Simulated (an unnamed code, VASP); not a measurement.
Two plane-wave programs on Au

The input INCAR:

```
SYSTEM = Au
PREC     = Accurate       ! precision mode
ENCUT    = 520            ! plane-wave cutoff, eV
EDIFF    = 1E-7           ! SCF threshold, eV
ISMEAR   = 0              ! smearing method
SIGMA    = 0.1            ! smearing width, eV
LREAL    = .FALSE.        ! projectors in reciprocal space
LASPH    = .TRUE.         ! aspherical terms in the spheres
NELM     = 100            ! most SCF steps
ALGO     = Fast           ! electronic algorithm
ISIF     = 2              ! what is computed and relaxed
LWAVE    = .FALSE.        ! write WAVECAR
LCHARG   = .FALSE.        ! write CHGCAR
GGA      = PE             ! functional
NBANDS   = 18             ! bands
```

KPOINTS

```
regular mesh
0
G
  14 14 8
  0 0 0
```

POSCAR

```
Au
1.0
    2.9975253569      0.0184729899     -0.1739999046
   -1.4827646000      2.5682372914      0.0000025520
   -0.2928000000     -0.1690432000      5.2564920000
Au
2
Direct
    0.2951398627      0.6475699314      0.7442076664
    0.7048601373      0.3524300686      0.2557923336
```

Input for the unnamed code:

```yaml
crystal:
  lattice:
    - [2.9975253569, 0.0184729899, -0.1739999046]
    - [-1.4827646, 2.5682372914, 2.552e-06]
    - [-0.2928, -0.1690432, 5.256492]
  atoms:
    - { symbol: Au, position: [0.2951398627, 0.6475699314, 0.7442076664] }
    - { symbol: Au, position: [0.7048601373, 0.3524300686, 0.2557923336] }
basis:
  ecutwfc: 420
kpoints:
  mp_grid: { grid: [14, 14, 8] }
hamiltonian:
  xc: pbe
scf:
  occupations: { method: gaussian, width: 0.1 }
output:
  forces: true
  stress: true
  eigenvalues: true
```

Alike in both runs: task single point; functional PBE; k mesh 14 × 14 × 8; occupations gaussian, width 0.1 eV; no spin polarisation.

|  | VASP | unnamed code |
| --- | --- | --- |
| version | VASP 6.6.1 | unnamed code |
| potentials or method | VASP PAW PBE potentials, release 64 (Au) | scalar-relativistic, plane waves, PAW |
| plane-wave cutoff (eV) | 520 | 420 |
| valence electrons in the cell | 22 | 38 |

```csv
,VASP,unnamed code,unnamed code less VASP
gap on the k mesh at the Fermi level (eV),none,none,-
pressure (GPa),-10.0,-9.9,+0.11
"traceless stress, the component that is largest in VASP (GPa)",1.51,1.53,+0.026
rms of the force components (eV/Å),0.200,0.201,+0.0015
```

Atom by atom the forces differ by 0.001 eV/Å (rms over components). A gap of «none» marks a metal or a gap that the smearing closes. VASP's potentials hold 22 valence electrons a cell and the unnamed code's 38, so a difference there can come from the potentials and not from the codes. The unnamed code's warnings: structure snapped to symmetry.

Neither program's run includes spin-orbit coupling.

Run times:

|  | unnamed code | VASP |
| --- | --- | --- |
| wall time | 32 s | not given |
| run on | 1 thread | 1 core |
| processor | not recorded | Intel Xeon Platinum 8488C (Sapphire Rapids) |
| launch command | `dft run input.yaml --threads 1 --pin off --max-ram 1331MiB --backend cpu --events-out ev --progress --plain --runs-dir out` | `mpirun -np 1 vasp_std > vasp.out` |

Each run was timed once on a host shared with other jobs, which can slow it. A run may also have computed things that aren't shown. The unnamed code was a development build. These times show the scale of the cost.
